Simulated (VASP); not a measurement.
Wanted: the native input for a VASP 6.6.1 run.

```yaml
Task: single point
Functional: PBEsol
Potentials_or_basis: VASP PAW PBE potentials, release 64 (Y_sv, C, I)
Cutoff: 520 eV
k_mesh: 6 × 6 × 2
Occupations: gaussian, width 0.05 eV
Spin: no spin polarisation
Dipole_correction: no
Further_INCAR_settings: ALGO = Normal; EDIFF = 1e-06; NBANDS = 90
```

The structure of Y7C4I8 (a cell with a defect) lies in POSCAR:

```
Y7C4I8
1.0
    3.8155295755      6.6086910827      0.0000000000
    3.8155295756     -6.6086910827      0.0000000000
    0.0000000000      0.0000000000    -10.5574271889
Y C I
7 4 8
Direct
    0.1638292843      0.8117760481      0.8745472580
    0.6882252471      0.3361699050      0.8745465003
    0.6584856830      0.8415152701      0.8595465389
    0.3361699807      0.6882251715      0.1254534818
    0.2499982689      0.2499981175      0.0000000000
    0.8415151944      0.6584857587      0.1404533485
    0.8117764615      0.1638293951      0.1254527241
   -0.0450252047     -0.0450252047      0.9999999821
   -0.0037270133      0.5037273310      1.0220249505
    0.5037274067     -0.0037270889      0.9779750137
    0.5450226394      0.5450226394      0.9999999821
    0.1821916833      0.3178091586      0.2879040457
    0.1743205037      0.8368987579      0.3347808076
    0.6631024009      0.3256796084      0.3347800498
    0.6671907756      0.8328096533      0.3309765663
    0.3256795327      0.6631024765      0.6652198376
    0.3178090073      0.1821918346      0.7120962206
    0.8328095979      0.6671905689      0.6690234158
    0.8368986822      0.1743205794      0.6652190798
```

One way to write it, as run:

INCAR

```
SYSTEM = Y7C4I8
  PREC = Accurate
  ENCUT = 520
  EDIFF = 1E-6
  ISMEAR = 0
  SIGMA = 0.05
  LREAL = .False.
  LASPH = .True.
  NELM = 120
  ALGO = Normal
  ISIF = 2
  LWAVE = .False.
  LCHARG = .False.
  GGA = PS
  NBANDS = 90
  GGA_COMPAT = .False.
  KPAR = 4
```

KPOINTS

```
Automatic mesh
0
Gamma
  6 6 2
  0 0 0
```

Potentials or basis: VASP PAW PBE potentials, release 64 (Y_sv, C, I).

Command:

```bash
$ cat potpaw_PBE.64/Y_sv/POTCAR potpaw_PBE.64/C/POTCAR potpaw_PBE.64/I/POTCAR > POTCAR
$ mpirun -np 4 vasp_std > vasp.out
```

It gave:

```yaml
Pressure: 0.2 GPa
Largest_force: 0.402 eV/Å
Band_gap_on_the_k_mesh: zero (an odd number of electrons rules out a gap without spin polarisation)
```

Caveat: the PAW data sets were made with another functional, which shifts forces and pressure a little; spin-orbit coupling is left out, which moves the levels of the heavy elements; an odd number of electrons without spin polarisation forces a metal; a magnetic or distorted state may lie lower.

It took 17 min on 4 MPI ranks on Intel(R) Xeon(R) Platinum 8259CL CPU @ 2.50GHz (Skylake/Cascade Lake), with other jobs on the host, peak memory 1.3 GiB a rank.
